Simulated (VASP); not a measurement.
# NbC2 (P-3m1) in VASP: single point with PBE

Aim: the single point of NbC2 with PBE.

Program: VASP 6.6.1. These are calculated values, not measurements. Logs are shortened: lines on timing, memory, paths and dates and some standing lists are left out, and cuts for length are marked.

## Step 1: The cell of the first run

It takes space group P-3m1 (No. 164, trigonal). Conventional cell: a = 2.654 Å, b = 2.654 Å, c = 4.578 Å, α = 90.00°, β = 90.00°, γ = 120.00°. Within 3.4 Å of Nb (site symmetry -3m) lie 12 C at 2.56 to 2.96 Å and 6 Nb at 2.65 Å. C (site symmetry 3m) has 3 C at 1.60 Å within 2.1 Å.

The cell was generated, and may not be a known phase.

## Step 2: Single point, PBE

INCAR reads:

```
PREC     = Accurate       # precision mode
ENCUT    = 600            # plane-wave cutoff, eV
EDIFF    = 1E-6           # SCF threshold, eV
ISMEAR   = 0              # smearing method
SIGMA    = 0.2            # smearing width, eV
LREAL    = F              # projectors in reciprocal space
LASPH    = T              # aspherical terms in the spheres
NELM     = 120            # most SCF steps
ALGO     = Normal         # electronic algorithm
ISIF     = 2              # what is computed and relaxed
LWAVE    = F              # write WAVECAR
LCHARG   = F              # write CHGCAR
GGA      = PE             # functional
NBANDS   = 18             # bands
GGA_COMPAT= F
```

KPOINTS reads:

```
regular mesh
0
Gamma
  6 6 4
```

POSCAR reads:

```
NbC2
1.0
    2.6543099939      0.0000000000      0.0000000000
   -1.3271549970      2.2986998843      0.0000000000
    0.0000000000      0.0000000000      4.5781581002
Nb C
1 2
Direct
    0.0000000000      0.0000000000      0.0000000000
    0.3333333333      0.6666666667      0.4480483588
    0.6666666667      0.3333333333      0.5519516412
```

Potentials or basis: VASP PAW PBE potentials, release 64 (Nb_sv, C).

The run is started by

```console
cat potpaw_PBE.64/Nb_sv/POTCAR potpaw_PBE.64/C/POTCAR > POTCAR
mpirun -np 1 vasp_std > vasp.out
```

OUTCAR:

```text
PREC = Accurate
   ENCUT = 600
   EDIFF = 1E-6
   ISMEAR = 0
   LREAL = F
   LASPH = T
   NELM = 120
   ISIF = 2
   GGA = PE

 ion  position               nearest neighbor table
   1  0.000  0.000  0.000-
   2  0.333  0.667  0.448-   3 1.60   3 1.60   3 1.60
   3  0.667  0.333  0.552-   2 1.60   2 1.60   2 1.60

  LATTYP: Found a hexagonal cell.
 ALAT       =     2.6543099939
 C/A-ratio  =     1.7248015909

  Lattice vectors:

 A1 = (   2.6543099939,   0.0000000000,   0.0000000000)
 A2 = (  -1.3271549970,   2.2986998843,   0.0000000000)
 A3 = (   0.0000000000,   0.0000000000,   4.5781581002)

Analysis of symmetry for initial positions (statically):
=====================================================================
 Subroutine PRICEL returns:
 Original cell was already a primitive cell.

 Routine SETGRP: Setting up the symmetry group for a
 hexagonal supercell.

 Subroutine GETGRP returns: Found 12 space group operations
 (whereof 12 operations were pure point group operations)
 out of a pool of 24 trial point group operations.

The static configuration has the point symmetry D_3d.

Analysis of symmetry for dynamics (positions and initial velocities):
=====================================================================
 Subroutine PRICEL returns:
 Original cell was already a primitive cell.

 Routine SETGRP: Setting up the symmetry group for a
 hexagonal supercell.

 Subroutine GETGRP returns: Found 12 space group operations
 (whereof 12 operations were pure point group operations)
 out of a pool of 24 trial point group operations.

The dynamic configuration has the point symmetry D_3d.

 Subroutine INISYM returns: Found 12 space group operations
 (whereof 12 operations are pure point group operations),
 and found     1 'primitive' translations

----------------------------------------------------------------------------------------

                                     Primitive cell

  volume of cell :      27.9335

  direct lattice vectors                    reciprocal lattice vectors
     2.654309994  0.000000000  0.000000000     0.376745746  0.217514258  0.000000000
    -1.327154997  2.298699884  0.000000000     0.000000000  0.435028516  0.000000000
     0.000000000  0.000000000  4.578158100     0.000000000  0.000000000  0.218428455

  length of vectors
     2.654309994  2.654309994  4.578158100     0.435028516  0.435028516  0.218428455

  position of ions in fractional coordinates (direct lattice)
     0.000000000  0.000000000  0.000000000
     0.333333333  0.666666667  0.448048359
     0.666666667  0.333333333  0.551951641

  ion indices of the primitive-cell ions
   primitive index   ion index
                 1           1
                 2           2
                 3           3

----------------------------------------------------------------------------------------

 KPOINTS: regular mesh

Automatic generation of k-mesh.
 Grid dimensions read from file:
 generate k-points for:    6    6    4

 Generating k-lattice:

  Cartesian coordinates                     Fractional coordinates (reciprocal lattice)
     0.062790958  0.036252376  0.000000000     0.166666667  0.000000000  0.000000000
     0.000000000  0.072504753  0.000000000     0.000000000  0.166666667  0.000000000
     0.000000000  0.000000000  0.054607114     0.000000000  0.000000000  0.250000000

  Length of vectors
     0.072504753  0.072504753  0.054607114

  Shift w.r.t. Gamma in fractional coordinates (k-lattice)
     0.000000000  0.000000000  0.000000000

 Subroutine IBZKPT returns following result:
 ===========================================

 Found     24 irreducible k-points:

 Following reciprocal coordinates:
            Coordinates               Weight
  0.000000  0.000000  0.000000      1.000000
  0.166667  0.000000  0.000000      6.000000
  0.333333  0.000000  0.000000      6.000000
  0.500000  0.000000  0.000000      3.000000
  0.166667  0.166667  0.000000      6.000000
  0.333333  0.166667  0.000000     12.000000
[... 16 lines left out ...]
  0.333333  0.166667  0.500000     12.000000
  0.333333  0.333333  0.500000      2.000000
   k-points           NKPTS =     24   k-points in BZ     NKDIM =     24   number of bands    NBANDS=     18
   number of dos      NEDOS =    301   number of ions     NIONS =      3
   total plane-waves  NPLWV =  23040
   dimension x,y,z NGX =    24 NGY =   24 NGZ =   40
   dimension x,y,z NGXF=    48 NGYF=   48 NGZF=   80
   ions per type =               1   2
   NGX,Y,Z   is equivalent  to a cutoff of  15.03, 15.03, 14.53 a.u.
   NGXF,Y,Z  is equivalent  to a cutoff of  30.06, 30.06, 29.05 a.u.
 SYSTEM =  unknown system
   PREC   = accura    normal or accurate (medium, high low for compatibility)
   ISTART =      0    job   : 0-new  1-cont  2-samecut
   ICHARG =      2    charge: 1-file 2-atom 10-const
   ISPIN  =      1    spin polarized calculation?
   LNONCOLLINEAR =      F non collinear calculations
   LSORBIT =      F    spin-orbit coupling
   LASPH  =      T    aspherical Exc in radial PAW
   ENCUT  =  600.0 eV  44.10 Ry    6.64 a.u.   5.30  5.30  9.14*2*pi/ulx,y,z
   NELM   =    120;   NELMIN=  2; NELMDL= -5     # of ELM steps
   EDIFF  = 0.1E-05   stopping-criterion for ELM
   LREAL  =      F    real-space projection
   EDIFFG = 0.1E-04   stopping-criterion for IOM
   NSW    =      0    number of steps for IOM
   IBRION =     -1    ionic relax: 0-MD 1-quasi-New 2-CG
   NFREE  =      0    steps in history (QN), initial steepest desc. (CG)
   ISIF   =      2    stress and relaxation
   ISYM   =      2    0-nonsym 1-usesym 2-fastsym
   POTIM  = 0.5000    time-step for ionic-motion
   TEBEG  =    0.0;   TEEND  =   0.0 temperature during run
   PSTRESS=    0.0 pullay stress
   NELECT =      21.0000    total number of electrons
   NUPDOWN=      -1.0000    fix difference up-down
   EMIN   =  10.00;   EMAX   =-10.00  energy-range for DOS
   EFERMI =   0.00;   METHOD = LEGACY
   ISMEAR =     0;   SIGMA  =   0.20  broadening in eV -4-tet -1-fermi 0-gaus
   EFERMI_NEDOS =   21; number of points for ismear=-14 and -15
   IALGO  =     38    algorithm
   IMIX   =      4    mixing-type and parameters
     AMIX     =   0.40;   BMIX     =  1.00
     AMIX_MAG =   1.60;   BMIX_MAG =  1.00
  volume/ion in A,a.u.               =       9.31        62.83
  Fermi-wavevector in a.u.,A,eV,Ry     =   1.488583  2.813014 30.148865  2.215879
  Thomas-Fermi vector in A             =   2.601599
   LORBIT       =      0    0 simple, 1 ext, 2 COOP (PROOUT), +10 PAW based schemes
   GGA     = PE    functional components
   LHFCALC =     F    Hartree Fock is set to
   AEXX    =    0.0000 exact exchange contribution
   IVDW    =     0    specifies the selected vdW correction
   LEPSILON=     F    determine dielectric tensor
   LRPA    =     F    only Hartree local field effects (RPA)
 non-spin polarized calculation
 Gauss-broadening in eV      SIGMA  =   0.20
  energy-cutoff  :      600.00
  volume of cell :       27.93
 maximum number of plane-waves:       942
 NGX is ok and might be reduce to    24

 number of electron      21.0000000 magnetization

 Free energy of the ion-electron system (eV)
  ---------------------------------------------------
  ext. energy  EPLUGINS =         0.00000000
  ---------------------------------------------------
  free energy    TOTEN  =       -26.02549480 eV

  energy without entropy =      -25.99093993  energy(sigma->0) =      -26.00821737

 E-fermi :  12.4444     XC(G=0): -13.1482

 val. band max:       12.3967874388   @ k =   0.1667   0.0000   0.5000
 cond. band min:      12.4482448342   @ k =   0.1667   0.0000   0.0000
 fundamental gap:      0.0514573954
 Fermi energy:        12.4444445213

 k-point     1 :       0.0000    0.0000    0.0000
  band No.  band energies     occupation
      1     -42.8480      2.00000
      2     -19.1439      2.00000
      3     -17.5134      2.00000
      4     -17.5134      2.00000
      5      -6.7493      2.00000
      6       4.2921      2.00000
[... 10 lines left out ...]
     17      18.4810      0.00000
     18      20.7498      0.00000

 k-point     2 :       0.1667    0.0000    0.0000
  band No.  band energies     occupation
      1     -42.7324      2.00000
      2     -19.0282      2.00000
      3     -18.1862      2.00000
      4     -17.6605      2.00000
      5      -6.1266      2.00000
      6       4.5011      2.00000
[... 10 lines left out ...]
     17      19.7460      0.00000
     18      21.0258      0.00000

 k-point     3 :       0.3333    0.0000    0.0000
  band No.  band energies     occupation
      1     -42.4927      2.00000
      2     -19.4186      2.00000
      3     -18.7896      2.00000
      4     -17.9437      2.00000
      5      -4.3267      2.00000
      6       2.5954      2.00000
[... 10 lines left out ...]
     17      22.3771      0.00000
     18      23.2440      0.00000

 k-point     4 :       0.5000    0.0000    0.0000
  band No.  band energies     occupation
      1     -42.3682      2.00000
      2     -19.9919      2.00000
      3     -18.6664      2.00000
      4     -18.0802      2.00000
      5      -2.0302      2.00000
      6      -0.6033      2.00000
[... 375 lines left out ...]
      4     -18.0157      2.00000
      5      -4.7197      2.00000
      6       4.2534      2.00000
[... 10 lines left out ...]
     17      19.6994      0.00000
     18      23.0031      0.00000

 k-point    23 :       0.3333    0.1667    0.5000
  band No.  band energies     occupation
      1     -42.3688      2.00000
      2     -19.6917      2.00000
      3     -18.6829      2.00000
      4     -18.4438      2.00000
      5      -2.7021      2.00000
      6       0.9232      2.00000
[... 10 lines left out ...]
     17      22.9959      0.00000
     18      23.3635      0.00000

 k-point    24 :       0.3333    0.3333    0.5000
  band No.  band energies     occupation
      1     -42.3064      2.00000
      2     -19.2783      2.00000
      3     -19.2783      2.00000
      4     -18.6187      2.00000
      5      -0.6242      2.00000
      6      -0.6242      2.00000
[... 10 lines left out ...]
     17      22.8722      0.00000
     18      25.2190      0.00000

------------------------ aborting loop because EDIFF is reached ----------------------------------------

  FORCE on cell =-STRESS in cart. coord.  units (eV):
  Direction    XX          YY          ZZ          XY          YZ          ZX
  --------------------------------------------------------------------------------------
  -------------------------------------------------------------------------------------
  Total       -0.0872580     -0.0872580     -0.0458201      0.0000000      0.0000000      0.0000000
  in kB       -5.0048485     -5.0048485     -2.6280983      0.0000000      0.0000000      0.0000000
  external PRESSURE =      -4.2125984 kB  Pullay stress =       0.0000000 kB

 VOLUME and BASIS-vectors are now :
 -----------------------------------------------------------------------------
  energy-cutoff  :      600.00
  volume of cell :       27.93
      direct lattice vectors                 reciprocal lattice vectors
     2.654309994  0.000000000  0.000000000     0.376745746  0.217514258  0.000000000
    -1.327154997  2.298699884  0.000000000     0.000000000  0.435028516  0.000000000
     0.000000000  0.000000000  4.578158100     0.000000000  0.000000000  0.218428455

 POSITION                                       TOTAL-FORCE (eV/Angst)
 -----------------------------------------------------------------------------------
      0.00000      0.00000      0.00000         0.000000      0.000000      0.000000
     -0.00000      1.53247      2.05124         0.000000      0.000000     -0.001403
      1.32715      0.76623      2.52692        -0.000000     -0.000000      0.001403
 -----------------------------------------------------------------------------------
    total drift:                               -0.000000     -0.000000     -0.000000

  FREE ENERGIE OF THE ION-ELECTRON SYSTEM (eV)
  ---------------------------------------------------
  free  energy   TOTEN  =       -26.0254948033 eV

  energy  without entropy=      -25.9909399314  energy(sigma->0) =      -26.00821737
```

Wall time 12 s (1 thread of Intel Xeon 8481C, shared host); peak memory 0.16 GiB.

What came out:

```
Free energy            : -26.0255 eV
Pressure               : -0.4 GPa
Band gap on the k mesh : zero (an odd number of electrons rules out a gap without spin polarisation)
```

Levels at points of the mesh, in eV from the Fermi level:
| k point | band 7 | band 8 | band 9 | band 10 | band 11 | band 12 | band 13 | band 14 |
| --- | --- | --- | --- | --- | --- | --- | --- | --- |
| (0.00, 0.00, 0.00) | -5.00 | -3.27 | -3.27 | -0.26 | 0.21 | 0.21 | 3.70 | 3.70 |
| (0.50, 0.00, 0.00) | -7.25 | -5.95 | -4.53 | -1.92 | 1.55 | 1.77 | 3.02 | 5.42 |
| (0.00, 0.00, 0.50) | -4.00 | -3.10 | -3.10 | -0.14 | -0.14 | 1.33 | 2.76 | 2.76 |
| (0.50, 0.00, 0.50) | -6.14 | -5.64 | -4.79 | -2.89 | -1.08 | 2.86 | 3.68 | 4.98 |

Caveat: the k points lie up to 0.46 Å⁻¹ apart, too coarse for converged energies and pressures of a metal; an odd number of electrons without spin polarisation forces a metal; a magnetic or distorted state may lie lower.

The gap in the log of VASP goes by the Fermi energy; the results here count the filled bands.